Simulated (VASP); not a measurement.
A run of VASP 6.6.1 is set up as follows.

File INCAR:

```
ALGO = Normal ; EDIFF = 1E-6
ENCUT = 500 ; GGA_COMPAT = F
ISIF = 2 ; ISMEAR = 1
LASPH = T ; LCHARG = F
LREAL = F ; LWAVE = F
NBANDS = 38 ; NELM = 120
PREC = Accurate ; SIGMA = 0.05
```

File KPOINTS:

```
k-points
0
Gamma
  5 5 5
```

Contents of POSCAR:

```
NaAg2
1.0
    0.0000000000      3.7204954296      3.7204954296
    3.7204954296      0.0000000000      3.7204954296
    3.7204954296      3.7204954296      0.0000000000
Na Ag
2 4
Direct
    0.0000000000      0.0000000000      0.0000000000
    0.2500000000      0.2500000000      0.2500000000
    0.6250000000      0.6250000000      0.6250000000
    0.1250000000      0.6250000000      0.6250000000
    0.6250000000      0.6250000000      0.1250000000
    0.6250000000      0.1250000000      0.6250000000
```

Potentials or basis: VASP PAW LDA potentials, release 64 (Na_pv, Ag).

Launch:

```sh
$ cat potpaw_LDA.64/Na_pv/POTCAR potpaw_LDA.64/Ag/POTCAR > POTCAR
$ mpirun -np 1 vasp_std > vasp.out
```

Problem. Estimate the band gap on the k mesh.

Solution. Zero (bands 29 and 30 overlap by 1.71 eV).

Problem. Predict the pressure.

Solution. 10.1 GPa.

Caveat: the cell stands under pressure.

The LDA single point behind this (6 atoms in its input) took 39 s (wall time) on one MPI rank of Intel Xeon 8481C. The host was shared with other jobs, which can slow a run.
